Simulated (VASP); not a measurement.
**Si23O47 (a cell with a defect): relaxation of the atoms with PBEsol**

System: Si23O47 (a cell with a defect).

```xyz
70
Lattice="8.3887 0.0000 0.0000 0.0000 8.3887 0.0000 0.0000 0.0000 8.0356" Properties=species:S:1:pos:R:3 pbc="T T T"
Si    8.3768    0.0170    0.0106
Si    0.0061    0.0105    2.6961
Si    0.0205    8.3879    5.3801
Si    8.3771    4.1881    7.9743
Si    8.3602    4.2016    2.6838
Si    0.0050    4.2088    5.3783
Si    4.1731    8.3798    8.0009
Si    4.2037    8.3730    2.6715
Si    4.1832    0.0125    5.4033
Si    4.2327    4.1712    8.0329
Si    4.1726    4.2100    5.3609
Si    2.1138    2.0776    1.3344
Si    2.0922    2.0708    4.0423
Si    2.1189    2.0742    6.6928
Si    2.0791    6.2817    1.3281
Si    2.1157    6.2563    4.0057
Si    2.1266    6.2517    6.6732
Si    6.2876    2.0960    1.3748
Si    6.2975    2.1214    4.0522
Si    6.2803    2.1122    6.6892
Si    6.2889    6.3120    1.3404
Si    6.2860    6.3055    4.0455
Si    6.2882    6.3015    6.6527
O     1.2573    1.2922    8.0118
O     1.2698    1.2820    2.6835
O     1.3045    1.3021    5.3334
O     1.2954    5.4613    8.0267
O     1.3013    5.4673    2.6803
O     1.2963    5.4777    5.3629
O     5.4834    1.2944    0.0154
O     5.4716    1.2883    2.6658
O     5.4631    1.2850    5.3577
O     5.5220    5.4821    0.0187
O     5.4754    5.5127    5.3245
O     2.9116    2.8968    8.0246
O     2.8674    2.9536    2.7074
O     2.9041    2.9380    5.3588
O     2.8885    7.1426    8.0183
O     2.8716    7.1133    2.7062
O     2.9187    7.1011    5.3597
O     7.1089    2.8958    0.0324
O     7.1611    2.9642    2.6802
O     7.0774    2.9103    5.3687
O     7.0967    7.0741    8.0197
O     7.0905    7.0913    2.6672
O     7.1024    7.1278    5.3975
O     0.8226    3.3641    1.3683
O     0.8243    3.3602    4.0199
O     0.7903    3.3730    6.6621
O     0.8169    7.5535    1.3627
O     0.8151    7.6041    4.0037
O     0.8040    7.5523    6.7023
O     5.0283    3.3843    1.3403
O     5.0523    3.3532    4.0233
O     5.0281    3.3801    6.6689
O     5.0124    7.6321    1.3528
O     4.9842    7.5834    3.9743
O     5.0106    7.5713    6.6935
O     3.3841    0.8230    1.3410
O     3.3902    0.7975    3.9958
O     3.3434    0.8254    6.6596
O     3.3704    5.0181    1.3124
O     3.3880    5.0127    4.0288
O     3.4209    5.0011    6.6891
O     7.5865    0.8182    1.3236
O     7.5953    0.8230    3.9911
O     7.5419    0.8178    6.7126
O     7.6021    5.0225    1.3248
O     7.5768    5.0002    4.0360
O     7.5752    5.0104    6.7015
```

```
Program                : VASP 6.6.1
Task                   : relaxation of the atoms
Functional             : PBEsol
Potentials or basis    : VASP PAW PBE potentials, release 64 (Si, O)
Cutoff                 : 520 eV
k mesh                 : 1 × 1 × 1, shifted
Occupations            : fermi-dirac, width 0.05 eV
Spin                   : no spin polarisation
Dipole correction      : no
Further INCAR settings : LREAL = Auto; ALGO = Normal; EDIFF = 1e-07; ISYM = -1; IBRION = 2; EDIFFG = -0.03; NSW = 100
```

```yaml
Energy_gained_by_relaxing: 55.9 meV/atom
Ionic_steps: 23
Pressure_after_relaxing: 2.0 GPa
Largest_force_after_relaxing: 0.029 eV/Å
```

Forces on the atoms (eV/Å):
```
Si  -0.003 -0.004  0.000
Si   0.014  0.008  0.012
Si  -0.004 -0.012  0.002
Si  -0.006 -0.004 -0.016
Si   0.004  0.010  0.011
Si  -0.008 -0.004 -0.002
Si  -0.008 -0.004 -0.008
Si   0.006  0.000  0.010
Si  -0.001 -0.004  0.002
Si   0.000  0.002  0.006
Si   0.012  0.007 -0.004
Si   0.004  0.010  0.013
Si  -0.002  0.004 -0.014
Si  -0.020 -0.019 -0.009
Si   0.006  0.020  0.005
Si  -0.003  0.025 -0.009
Si   0.006  0.003 -0.010
Si   0.016 -0.002  0.008
Si   0.019  0.001 -0.005
Si   0.002  0.002 -0.001
Si  -0.002 -0.007  0.027
Si  -0.002 -0.006 -0.001
Si   0.005  0.003 -0.023
O   -0.003 -0.008  0.004
O    0.010  0.010 -0.003
O   -0.004 -0.003  0.002
O   -0.002 -0.002 -0.003
O   -0.013  0.001 -0.001
O    0.002 -0.006  0.005
O   -0.009  0.000 -0.006
O    0.011 -0.007  0.000
O   -0.005 -0.002  0.002
O   -0.010 -0.009  0.003
O   -0.015 -0.013  0.003
O    0.005  0.009 -0.004
O    0.001  0.000 -0.003
O    0.010  0.003  0.018
O   -0.003 -0.007 -0.003
O    0.006  0.009 -0.003
O   -0.001 -0.008  0.009
O   -0.001 -0.001 -0.006
O    0.005 -0.004  0.000
O   -0.002 -0.002  0.005
O    0.001  0.005 -0.013
O   -0.019 -0.016 -0.012
O   -0.006  0.001  0.012
O   -0.001  0.005 -0.003
O   -0.011  0.009  0.004
O    0.018 -0.001  0.006
O   -0.009  0.001 -0.005
O   -0.002 -0.001  0.003
O    0.011 -0.013  0.002
O   -0.011  0.008  0.001
O   -0.010  0.018  0.004
O   -0.001  0.000  0.000
O    0.008 -0.003 -0.007
O   -0.002  0.007  0.000
O    0.006  0.003  0.001
O    0.005 -0.002 -0.007
O    0.002 -0.006  0.001
O    0.007  0.008  0.000
O    0.007 -0.017 -0.006
O    0.006 -0.008 -0.003
O    0.000  0.000  0.004
O    0.000 -0.010 -0.003
O   -0.005  0.000  0.000
O   -0.014  0.008 -0.002
O    0.001  0.008  0.003
O    0.005 -0.001 -0.003
O   -0.001  0.008  0.006
```

Stress tensor (GPa, compression positive):
```
1.06 2.46 0.26
2.46 1.05 0.26
0.26 0.26 3.97
```

Step by step:
```
step  energy change (eV)  largest force (eV/Å)  pressure (GPa)
   1              0.0000                4.5475            0.78
   2             -0.5413                5.5400            4.18
   3             -3.0228                2.1991            0.97
   4             -3.4801                1.7401            1.90
   5             -3.6040                1.0431            1.48
   6             -3.7628                1.3769            1.62
   7             -3.7812                0.9091            1.55
   8             -3.8474                0.8077            2.02
   9             -3.8513                0.4746            1.93
  10             -3.8817                0.3814            2.05
  11             -3.8822                0.3048            2.04
  12             -3.8982                0.1473            2.02
  13             -3.8982                0.1597            2.02
  14             -3.9040                0.1950            1.98
  15             -3.9041                0.1593            1.99
  16             -3.9067                0.1195            1.99
  17             -3.9067                0.1066            1.99
  18             -3.9084                0.0608            2.02
  19             -3.9084                0.0615            2.02
  20             -3.9096                0.0450            2.03
  21             -3.9096                0.0527            2.03
  22             -3.9102                0.0308            2.03
  23             -3.9102                0.0291            2.03
```

Levels at points of the mesh, in eV from the Fermi level:
| k point | band 183 | band 184 | band 185 | band 186 | band 187 | band 188 | band 189 | band 190 | band 191 | band 192 |
| --- | --- | --- | --- | --- | --- | --- | --- | --- | --- | --- |
| (0.25, 0.25, 0.25) | -0.56 | -0.44 | -0.28 | -0.25 | -0.07 | 0.07 | 3.79 | 5.70 | 6.41 | 6.94 |

It took 21 min on 4 MPI ranks on AMD EPYC 7R43 64-Core Processor (Zen 3), with other jobs on the host, peak memory 0.25 GiB a rank.

Caveat: the PAW data sets were made with another functional, which shifts forces and pressure a little.
